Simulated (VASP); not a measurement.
# MgO (R3m) in VASP: a series of runs

Aim: see how the results for MgO move with the level of theory and the settings. Levels: PBE, r2SCAN, HSE06. Tasks: single point.

Everything below comes from runs of VASP 6.6.1. Logs are shortened: lines on timing, memory, paths and dates and some standing lists are left out, and cuts for length are marked.

### Step 1. The cell of the first run

Symmetry: R3m, No. 160, trigonal system. The conventional cell has a = 3.381 Å, b = 3.381 Å, c = 7.699 Å, α = 90.00°, β = 90.00°, γ = 120.00°. Mg (site symmetry 3m) has 4 O at 1.99 to 2.04 Å within 2.6 Å. Within 2.6 Å of O (site symmetry 3m) lie 4 Mg at 1.99 to 2.04 Å.

### Step 2. Single point, PBE (epitaxial 111 strain +4.8%)

Contents of INCAR:

```
PREC = Accurate
ENCUT = 520
EDIFF = 1E-6
ISMEAR = -1
SIGMA = 0.02
LREAL = False
LASPH = True
NELM = 100
ALGO = Normal
ISIF = 2
LWAVE = False
LCHARG = True
GGA = PE
LELF = True
LVHAR = True
NBANDS = 11
```

Contents of KPOINTS:

```
Automatic mesh
0
Gamma
  10 10 10
```

Contents of POSCAR:

```
MgO
1.0
   -0.1120985617      2.2785305698      2.2785305698
    2.2785305698     -0.1120985617      2.2785305698
    2.2785305698      2.2785305698     -0.1120985617
Mg O
1 1
Direct
   -0.0041030301     -0.0041030301     -0.0041030301
    0.2541030301      0.2541030301      0.2541030301
```

Potentials or basis: VASP PAW PBE potentials, release 64 (Mg, O).

Started as:

```
cat potpaw_PBE.64/Mg/POTCAR potpaw_PBE.64/O/POTCAR > POTCAR
mpirun -np 1 vasp_std > vasp.out
```

OUTCAR:

```text
PREC = Accurate
   ENCUT = 520
   EDIFF = 1E-6
   ISMEAR = -1
   LREAL = False
   LASPH = True
   NELM = 100
   ISIF = 2
   GGA = PE

 ion  position               nearest neighbor table
   1  0.996  0.996  0.996-   2 1.99   2 2.04   2 2.04   2 2.04
   2  0.254  0.254  0.254-   1 1.99   1 2.04   1 2.04   1 2.04

  LATTYP: Found a trigonal (rhomboedric) cell.
 ALAT       =     3.2242780901
 COS(alpha) =     0.4502573514

  Lattice vectors:

 A1 = (  -0.1120985617,   2.2785305698,   2.2785305698)
 A2 = (   2.2785305698,  -0.1120985617,   2.2785305698)
 A3 = (   2.2785305698,   2.2785305698,  -0.1120985617)

Analysis of symmetry for initial positions (statically):
=====================================================================
 Subroutine PRICEL returns:
 Original cell was already a primitive cell.

 Routine SETGRP: Setting up the symmetry group for a
 trigonal (rhombohedral) supercell.

 Subroutine GETGRP returns: Found  6 space group operations
 (whereof  6 operations were pure point group operations)
 out of a pool of 12 trial point group operations.

The static configuration has the point symmetry C_3v.

Analysis of symmetry for dynamics (positions and initial velocities):
=====================================================================
 Subroutine PRICEL returns:
 Original cell was already a primitive cell.

 Routine SETGRP: Setting up the symmetry group for a
 trigonal (rhombohedral) supercell.

 Subroutine GETGRP returns: Found  6 space group operations
 (whereof  6 operations were pure point group operations)
 out of a pool of 12 trial point group operations.

The dynamic configuration has the point symmetry C_3v.

 Subroutine INISYM returns: Found  6 space group operations
 (whereof  6 operations are pure point group operations),
 and found     1 'primitive' translations

----------------------------------------------------------------------------------------

                                     Primitive cell

  volume of cell :      25.4034

  direct lattice vectors                    reciprocal lattice vectors
    -0.112098562  2.278530570  2.278530570    -0.203875363  0.214424568  0.214424568
     2.278530570 -0.112098562  2.278530570     0.214424568 -0.203875363  0.214424568
     2.278530570  2.278530570 -0.112098562     0.214424568  0.214424568 -0.203875363

  length of vectors
     3.224278090  3.224278090  3.224278090     0.365405192  0.365405192  0.365405192

  position of ions in fractional coordinates (direct lattice)
     0.995896970  0.995896970  0.995896970
     0.254103030  0.254103030  0.254103030

  ion indices of the primitive-cell ions
   primitive index   ion index
                 1           1
                 2           2

----------------------------------------------------------------------------------------

 KPOINTS: Automatic mesh

Automatic generation of k-mesh.
 Grid dimensions read from file:
 generate k-points for:   10   10   10

 Generating k-lattice:

  Cartesian coordinates                     Fractional coordinates (reciprocal lattice)
    -0.020387536  0.021442457  0.021442457     0.100000000  0.000000000  0.000000000
     0.021442457 -0.020387536  0.021442457     0.000000000  0.100000000  0.000000000
     0.021442457  0.021442457 -0.020387536     0.000000000  0.000000000  0.100000000

  Length of vectors
     0.036540519  0.036540519  0.036540519

  Shift w.r.t. Gamma in fractional coordinates (k-lattice)
     0.000000000  0.000000000  0.000000000

 Subroutine IBZKPT returns following result:
 ===========================================

 Found    116 irreducible k-points:

 Following reciprocal coordinates:
            Coordinates               Weight
  0.000000  0.000000  0.000000      1.000000
  0.100000  0.000000  0.000000      6.000000
  0.200000  0.000000  0.000000      6.000000
  0.300000  0.000000  0.000000      6.000000
  0.400000 -0.000000 -0.000000      6.000000
  0.500000 -0.000000 -0.000000      3.000000
[... 16 lines left out ...]
  0.300000  0.300000 -0.000000      6.000000
  0.400000  0.300000 -0.000000     12.000000
 [... further k-points ...]
   k-points           NKPTS =    116   k-points in BZ     NKDIM =    116   number of bands    NBANDS=     11
   number of dos      NEDOS =    301   number of ions     NIONS =      2
   total plane-waves  NPLWV =  13824
   dimension x,y,z NGX =    24 NGY =   24 NGZ =   24
   dimension x,y,z NGXF=    48 NGYF=   48 NGZF=   48
   ions per type =               1   1
   NGX,Y,Z   is equivalent  to a cutoff of  12.37, 12.37, 12.37 a.u.
   NGXF,Y,Z  is equivalent  to a cutoff of  24.75, 24.75, 24.75 a.u.
 SYSTEM =  unknown system
   PREC   = accura    normal or accurate (medium, high low for compatibility)
   ISTART =      0    job   : 0-new  1-cont  2-samecut
   ICHARG =      2    charge: 1-file 2-atom 10-const
   ISPIN  =      1    spin polarized calculation?
   LNONCOLLINEAR =      F non collinear calculations
   LSORBIT =      F    spin-orbit coupling
   LASPH  =      T    aspherical Exc in radial PAW
   ENCUT  =  520.0 eV  38.22 Ry    6.18 a.u.   6.00  6.00  6.00*2*pi/ulx,y,z
   NELM   =    100;   NELMIN=  2; NELMDL= -5     # of ELM steps
   EDIFF  = 0.1E-05   stopping-criterion for ELM
   LREAL  =      F    real-space projection
[... 7 lines left out ...]
   TEBEG  =    0.0;   TEEND  =   0.0 temperature during run
   PSTRESS=    0.0 pullay stress
   NELECT =       8.0000    total number of electrons
   NUPDOWN=      -1.0000    fix difference up-down
   EMIN   =  10.00;   EMAX   =-10.00  energy-range for DOS
   EFERMI =   0.00;   METHOD = LEGACY
   ISMEAR =    -1;   SIGMA  =   0.02  broadening in eV -4-tet -1-fermi 0-gaus
   EFERMI_NEDOS =   21; number of points for ismear=-14 and -15
   IALGO  =     38    algorithm
   IMIX   =      4    mixing-type and parameters
     AMIX     =   0.40;   BMIX     =  1.00
     AMIX_MAG =   1.60;   BMIX_MAG =  1.00
  volume/ion in A,a.u.               =      12.70        85.72
  Fermi-wavevector in a.u.,A,eV,Ry     =   1.113800  2.104777 16.878722  1.240551
  Thomas-Fermi vector in A             =   2.250389
   LORBIT       =      0    0 simple, 1 ext, 2 COOP (PROOUT), +10 PAW based schemes
   GGA     = PE    functional components
   LHFCALC =     F    Hartree Fock is set to
   AEXX    =    0.0000 exact exchange contribution
   IVDW    =     0    specifies the selected vdW correction
   LEPSILON=     F    determine dielectric tensor
   LRPA    =     F    only Hartree local field effects (RPA)
 non-spin polarized calculation
  energy-cutoff  :      520.00
  volume of cell :       25.40
 maximum number of plane-waves:       712
   NGX = 11   NGY = 11   NGZ = 11

 number of electron       8.0000000 magnetization

 Free energy of the ion-electron system (eV)
  ---------------------------------------------------
  ext. energy  EPLUGINS =         0.00000000
  ---------------------------------------------------
  free energy    TOTEN  =       -11.64721630 eV

  energy without entropy =      -11.64721630  energy(sigma->0) =      -11.64721630

 E-fermi :   1.0695     XC(G=0):  -9.4434

 val. band max:        0.6922832559   @ k =   0.0000   0.0000   0.0000
 cond. band min:       3.6950563698   @ k =   0.0000   0.0000   0.0000
 fundamental gap:      3.0027731140
 Fermi energy:         1.0695370902

 k-point     1 :       0.0000    0.0000    0.0000
  band No.  band energies     occupation
      1     -15.2445      2.00000
      2       0.3770      2.00000
      3       0.3770      2.00000
      4       0.6923      2.00000
      5       3.6951      0.00000
      6      15.9428      0.00000
      7      15.9428      0.00000
      8      17.8744      0.00000
      9      19.5990      0.00000
     10      19.5990      0.00000
     11      20.4553      0.00000

 k-point     2 :       0.1000    0.0000    0.0000
  band No.  band energies     occupation
      1     -15.1950      2.00000
      2      -0.0540      2.00000
      3       0.3674      2.00000
      4       0.6452      2.00000
      5       4.2364      0.00000
      6      15.2549      0.00000
      7      15.9751      0.00000
      8      17.5906      0.00000
      9      18.5518      0.00000
     10      19.0227      0.00000
     11      19.8371      0.00000

 k-point     3 :       0.2000    0.0000    0.0000
  band No.  band energies     occupation
      1     -15.0619      2.00000
      2      -0.9132      2.00000
      3       0.3428      2.00000
      4       0.5841      2.00000
      5       5.3562      0.00000
      6      13.7011      0.00000
      7      15.7078      0.00000
      8      16.8655      0.00000
      9      18.1557      0.00000
     10      18.9380      0.00000
     11      19.6319      0.00000

 k-point     4 :       0.3000    0.0000    0.0000
  band No.  band energies     occupation
      1     -14.8910      2.00000
      2      -1.7146      2.00000
      3       0.3134      2.00000
      4       0.5193      2.00000
      5       6.5949      0.00000
      6      12.0436      0.00000
      7      15.0446      0.00000
      8      16.0897      0.00000
      9      18.8577      0.00000
     10      19.0052      0.00000
     11      20.3810      0.00000

 k-point     5 :       0.4000   -0.0000   -0.0000
  band No.  band energies     occupation
      1     -14.7468      2.00000
      2      -2.2618      2.00000
      3       0.2902      2.00000
      4       0.4694      2.00000
      5       7.8151      0.00000
      6      10.5453      0.00000
      7      14.5204      0.00000
      8      15.5784      0.00000
      9      19.2056      0.00000
     10      19.9596      0.00000
     11      21.5196      0.00000
[... 211 lines left out ...]
 k-point    21 :      -0.3000    0.2000   -0.0000
  band No.  band energies     occupation
      1     -14.7021      2.00000
      2      -1.8319      2.00000
      3      -0.4547      2.00000
      4       0.4025      2.00000
      5       7.9897      0.00000
      6      11.1094      0.00000
      7      13.1509      0.00000
      8      15.6867      0.00000
      9      19.3876      0.00000
     10      20.4630      0.00000
     11      22.5388      0.00000

 k-point    22 :      -0.2000    0.2000    0.0000
  band No.  band energies     occupation
      1     -14.8400      2.00000
      2      -1.5318      2.00000
      3      -0.2189      2.00000
      4       0.4940      2.00000
      5       6.9952      0.00000
      6      12.4717      0.00000
      7      13.3244      0.00000
      8      16.0166      0.00000
      9      18.5764      0.00000
     10      20.5747      0.00000
     11      22.2523      0.00000

 k-point    23 :       0.3000    0.3000   -0.0000
  band No.  band energies     occupation
      1     -14.7566      2.00000
      2      -1.4615      2.00000
      3      -0.1604      2.00000
      4       0.1618      2.00000
      5       6.6842      0.00000
      6      12.1909      0.00000
      7      13.9134      0.00000
      8      15.6956      0.00000
      9      16.7230      0.00000
     10      22.4395      0.00000
     11      22.6113      0.00000

 k-point    24 :       0.4000    0.3000   -0.0000
  band No.  band energies     occupation
      1     -14.6429      2.00000
      2      -1.6949      2.00000
      3      -0.3258      2.00000
      4       0.0994      2.00000
      5       6.9937      0.00000
      6      11.7174      0.00000
      7      13.5101      0.00000
      8      16.0201      0.00000
      9      16.6045      0.00000
     10      22.2849      0.00000
     11      23.3421      0.00000

 [... further k-points ...]

------------------------ aborting loop because EDIFF is reached ----------------------------------------

  FORCE on cell =-STRESS in cart. coord.  units (eV):
  Direction    XX          YY          ZZ          XY          YZ          ZX
  --------------------------------------------------------------------------------------
  -------------------------------------------------------------------------------------
  Total       -0.6732434     -0.6732434     -0.6732434      0.5718015      0.5718015      0.5718015
  in kB      -42.4609929    -42.4609929    -42.4609929     36.0631240     36.0631240     36.0631240
  external PRESSURE =     -42.4609929 kB  Pullay stress =       0.0000000 kB

 VOLUME and BASIS-vectors are now :
 -----------------------------------------------------------------------------
  energy-cutoff  :      520.00
  volume of cell :       25.40
      direct lattice vectors                 reciprocal lattice vectors
    -0.112098562  2.278530570  2.278530570    -0.203875363  0.214424568  0.214424568
     2.278530570 -0.112098562  2.278530570     0.214424568 -0.203875363  0.214424568
     2.278530570  2.278530570 -0.112098562     0.214424568  0.214424568 -0.203875363

 POSITION                                       TOTAL-FORCE (eV/Angst)
 -----------------------------------------------------------------------------------
      4.42672      4.42672      4.42672        -0.019801     -0.019801     -0.019801
      1.12948      1.12948      1.12948         0.019801      0.019801      0.019801
 -----------------------------------------------------------------------------------
    total drift:                               -0.000101     -0.000101     -0.000101

  FREE ENERGIE OF THE ION-ELECTRON SYSTEM (eV)
  ---------------------------------------------------
  free  energy   TOTEN  =       -11.6472162957 eV

  energy  without entropy=      -11.6472162957  energy(sigma->0) =      -11.64721630
```

Run time: 21 s. Hardware: 1 thread of Intel Xeon Platinum 8259CL at 2.50GHz (Skylake/Cascade Lake), shared host; peak memory 0.16 GiB.

Results:

- Free energy: -11.6472 eV
- Pressure: -4.2 GPa
- Largest force: 0.034 eV/Å
- Band gap on the k mesh: 3.00 eV

Forces in eV/Å, atoms in the order of the input:
```
Mg  -0.020 -0.020 -0.020
O    0.020  0.020  0.020
```

Stress tensor (GPa, compression positive):
```
-4.25  3.61  3.61
 3.61 -4.25  3.61
 3.61  3.61 -4.25
```

Levels at points of the mesh, in eV from the valence-band top:
```csv
k point,band 2,band 3,band 4,band 5,band 6,band 7
"(0.00, 0.00, 0.00)",-0.32,-0.32,0.00,3.00,15.25,15.25
"(0.50, 0.00, 0.00)",-3.15,-0.41,-0.24,8.07,8.81,13.64
"(0.50, 0.50, 0.00)",-2.59,-1.11,-0.73,5.82,10.98,12.94
"(0.50, 0.50, 0.50)",-2.93,-0.58,-0.58,8.07,9.20,13.17
```

Caveat: the cell differs from its parent crystal (epitaxial 111 strain +4.8%); the cell stands under tension; the structure was generated, so it needn't be the stable form of MgO.

### Step 3. Single point, r2SCAN (epitaxial 111 strain +4.8%)

POSCAR is that of step 2.

Contents of INCAR.step1:

```
SYSTEM = MgO
PREC = Accurate
ENCUT = 520
ISMEAR = 0
SIGMA = 0.01
LREAL = .FALSE.
LASPH = .TRUE.
NELM = 60
NBANDS = 11
GGA = PE
ALGO = Normal
EDIFF = 1E-4
LWAVE = .TRUE.
LCHARG = .FALSE.
```

Contents of INCAR.step2:

```
SYSTEM = MgO
PREC = Accurate
ENCUT = 520
EDIFF = 1E-7
ISMEAR = 0
SIGMA = 0.01
LREAL = .FALSE.
LASPH = .TRUE.
NELM = 60
ALGO = Normal
ISIF = 2
LWAVE = .FALSE.
LCHARG = .TRUE.
METAGGA = R2SCAN
LMIXTAU = .TRUE.
LELF = .TRUE.
LVHAR = .TRUE.
NBANDS = 11
ISTART = 1
```

Contents of KPOINTS:

```
regular mesh
0
G
  10 10 10
  0 0 0
```

Potentials or basis: VASP PAW PBE potentials, release 64 (Mg, O).

Started as:

```
cat potpaw_PBE.64/Mg/POTCAR potpaw_PBE.64/O/POTCAR > POTCAR
cp INCAR.step1 INCAR
mpirun -np 1 vasp_std > vasp.out
cp INCAR.step2 INCAR
mpirun -np 1 vasp_std > vasp.out
```

Wall time 79 s (1 thread of Intel Xeon Platinum 8259CL at 2.50GHz (Skylake/Cascade Lake), shared host); peak memory 0.16 GiB.

Results (log left out):

* Free energy: -15.7650 eV
* Pressure: -8.0 GPa
* Band gap on the k mesh: 3.66 eV

Stress tensor (GPa, compression positive):
```
-8.04  3.75  3.75
 3.75 -8.04  3.75
 3.75  3.75 -8.04
```

Levels at points of the mesh, in eV from the valence-band top:
```tsv
k point	band 2	band 3	band 4	band 5	band 6	band 7
(0.00, 0.00, 0.00)	-0.32	-0.32	0.00	3.66	16.30	16.30
(0.50, 0.00, 0.00)	-3.13	-0.41	-0.24	8.87	9.63	14.54
(0.50, 0.50, 0.00)	-2.58	-1.12	-0.74	6.49	11.87	14.11
(0.50, 0.50, 0.50)	-2.91	-0.59	-0.59	8.88	10.01	14.05
```

Caveat: the cell differs from its parent crystal (epitaxial 111 strain +4.8%); the cell stands under tension; the structure was generated, so it needn't be the stable form of MgO; the PAW data sets were made with another functional, which shifts forces and pressure a little.

### Step 4. Single point, HSE06 (epitaxial 111 strain +4.8%)

POSCAR is that of step 3.

Contents of INCAR.step1:

```
SYSTEM = MgO
  PREC = Accurate
  ENCUT = 520
  EDIFF = 1E-5
  ISMEAR = 0
  SIGMA = 0.01
  LREAL = .False.
  LASPH = .True.
  NELM = 100
  ALGO = Normal
  ISIF = 2
  LWAVE = .True.
  GGA = PE
  NBANDS = 11
```

Contents of INCAR.step2:

```
SYSTEM = MgO
  PREC = Accurate
  ENCUT = 520
  EDIFF = 1E-6
  ISMEAR = 0
  SIGMA = 0.01
  LREAL = .False.
  LASPH = .True.
  NELM = 100
  ALGO = Normal
  ISIF = 2
  LWAVE = .False.
  LCHARG = .True.
  GGA = PE
  LHFCALC = .True.
  HFSCREEN = 0.2079
  PRECFOCK = Normal
  LELF = .True.
  LVHAR = .True.
  ISTART = 1
  NBANDS = 11
```

Contents of KPOINTS:

```
regular mesh
0
Gamma
  6 6 6
  0 0 0
```

Started as:

```
cat potpaw_PBE.64/Mg/POTCAR potpaw_PBE.64/O/POTCAR > POTCAR
cp INCAR.step1 INCAR
mpirun -np 1 vasp_std > vasp.out
cp INCAR.step2 INCAR
mpirun -np 1 vasp_std > vasp.out
```

Run time: 13 min. Hardware: 1 thread of Intel Xeon Platinum 8259CL at 2.50GHz (Skylake/Cascade Lake), shared host; peak memory 0.25 GiB.

The run converged. Its results:

```yaml
Free_energy: -13.8557 eV
Pressure: -7.7 GPa
Largest_force: 0.008 eV/Å
Band_gap_on_the_k_mesh: 4.56 eV
```

Forces in eV/Å, atoms in the order of the input:
```
Mg   0.004  0.004  0.004
O   -0.004 -0.004 -0.004
```

Stress tensor (GPa, compression positive):
```
-7.66  3.76  3.76
 3.76 -7.66  3.76
 3.76  3.76 -7.66
```

Levels at points of the mesh, in eV from the valence-band top:
| k point | band 1 | band 2 | band 3 | band 4 | band 5 | band 6 | band 7 | band 8 |
| --- | --- | --- | --- | --- | --- | --- | --- | --- |
| (0.00, 0.00, 0.00) | -17.41 | -0.31 | -0.31 | 0.00 | 4.56 | 17.18 | 17.18 | 19.18 |
| (0.50, 0.00, 0.00) | -16.83 | -3.31 | -0.42 | -0.27 | 9.83 | 10.69 | 15.50 | 16.60 |
| (0.50, 0.50, 0.00) | -16.61 | -2.75 | -1.18 | -0.79 | 7.43 | 12.81 | 15.05 | 17.36 |
| (0.50, 0.50, 0.50) | -16.70 | -3.11 | -0.61 | -0.61 | 9.82 | 11.07 | 15.01 | 15.01 |

Caveat: the cell differs from its parent crystal (epitaxial 111 strain +4.8%); the cell stands under tension; the structure was generated, so it needn't be the stable form of MgO; the PAW data sets were made with another functional, which shifts forces and pressure a little.

### Step 5. The runs side by side

| level | k mesh | smearing | grid for exact exchange (PRECFOCK) | share of exact exchange | screening parameter | gap on the mesh (eV) | pressure (GPa) | largest force (eV/Å) |
| --- | --- | --- | --- | --- | --- | --- | --- | --- |
| PBE | 10 × 10 × 10 | fermi-dirac 0.02 eV | - | - | - | 3.00 | -4.2 | 0.03 |
| r2SCAN | 10 × 10 × 10 | gaussian 0.01 eV | - | - | - | 3.66 | -8.0 | - |
| HSE06 | 6 × 6 × 6 | gaussian 0.01 eV | Normal | 0.25 | 0.2079 1/Å | 4.56 | -7.7 | 0.01 |

Alike in all rows: task single point; potentials or basis VASP PAW PBE potentials, release 64 (Mg, O); no spin polarisation; cell as given; cutoff (eV) 520.

Caveats: the cell stands under tension; the structure was generated, so it needn't be the stable form of MgO; the PAW data sets were made with another functional, which shifts forces and pressure a little (at least some runs).

Total energies depend on the potentials used, so only differences within one code and one set of settings carry meaning.
